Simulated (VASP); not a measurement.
Set up this calculation in VASP 6.6.1, as the native input.

```
Task                   : electric field gradients
Functional             : r2SCAN
Potentials or basis    : VASP PAW PBE potentials, release 64 (Ga_d, N_h)
Cutoff                 : 1080 eV
k mesh                 : 11 × 11 × 6
Occupations            : fermi-dirac, width 0.02 eV
Spin                   : no spin polarisation
Dipole correction      : no
Further INCAR settings : ALGO = Normal; EDIFF = 1e-08; NBANDS = 26
```

The system is GaN.

```
Ga N
1.0
     3.18000    0.00000    0.00000
    -1.59000    2.75396    0.00000
     0.00000    0.00000    5.16600
Ga N
2 2
Direct
  0.33333 0.66667 0.00394
  0.66667 0.33333 0.50394
  0.33333 0.66667 0.38106
  0.66667 0.33333 0.88106
```

One way to write it, as run:

POSCAR

```
GaN
1.0
    3.1800000000      0.0000000000      0.0000000000
   -1.5900000000      2.7539607840      0.0000000000
    0.0000000000      0.0000000000      5.1660000000
Ga N
2 2
Direct
    0.3333333333      0.6666666667      0.0039408788
    0.6666666667      0.3333333333      0.5039408788
    0.3333333333      0.6666666667      0.3810591212
    0.6666666667      0.3333333333      0.8810591212
```

INCAR.step1

```
PREC     = Accurate       # precision mode
ENCUT    = 1080           # plane-wave cutoff, eV
ISMEAR   = -1             # smearing method
SIGMA    = 0.02           # smearing width, eV
LREAL    = F              # projectors in reciprocal space
LASPH    = T              # aspherical terms in the spheres
NELM     = 120            # most SCF steps
NBANDS   = 26             # bands
GGA      = PE             # functional
ALGO     = Normal         # electronic algorithm
EDIFF    = 1E-5           # SCF threshold, eV
LWAVE    = T              # write WAVECAR
LCHARG   = F              # write CHGCAR
GGA_COMPAT= F
```

INCAR.step2

```
PREC     = Accurate       # precision mode
ENCUT    = 1080           # plane-wave cutoff, eV
EDIFF    = 1E-8           # SCF threshold, eV
ISMEAR   = -1             # smearing method
SIGMA    = 0.02           # smearing width, eV
LREAL    = F              # projectors in reciprocal space
LASPH    = T              # aspherical terms in the spheres
NELM     = 120            # most SCF steps
ALGO     = Normal         # electronic algorithm
ISIF     = 2              # what is computed and relaxed
LWAVE    = F              # write WAVECAR
LCHARG   = F              # write CHGCAR
METAGGA  = R2SCAN         # meta-GGA
LMIXTAU  = T            
LEFG     = T            
NBANDS   = 26             # bands
ISTART   = 1            
GGA_COMPAT= F
```

KPOINTS

```
regular mesh
0
Gamma
  11 11 6
```

Potentials or basis: VASP PAW PBE potentials, release 64 (Ga_d, N_h).

Launch:

```sh
$ cat potpaw_PBE.64/Ga_d/POTCAR potpaw_PBE.64/N_h/POTCAR > POTCAR
$ cp INCAR.step1 INCAR
$ mpirun -np 1 vasp_std > vasp.out
$ cp INCAR.step2 INCAR
$ mpirun -np 1 vasp_std > vasp.out
```

Results of the run:

```yaml
Pressure: 2.2 GPa
Band_gap_on_the_k_mesh: 2.39 eV
Largest_electric_field_gradient_by_atom: Ga +4.4; N +0.4 V/Å²
```

Caveat: without QUAD_EFG the Cq values of the log hold for a quadrupole moment of 1 mb, not for the nuclei; the PAW data sets were made with another functional, which shifts forces and pressure a little.

Wall time 10 min on 1 thread of Intel(R) Xeon(R) Platinum 8488C (Sapphire Rapids), on a shared host, peak memory 0.41 GiB.
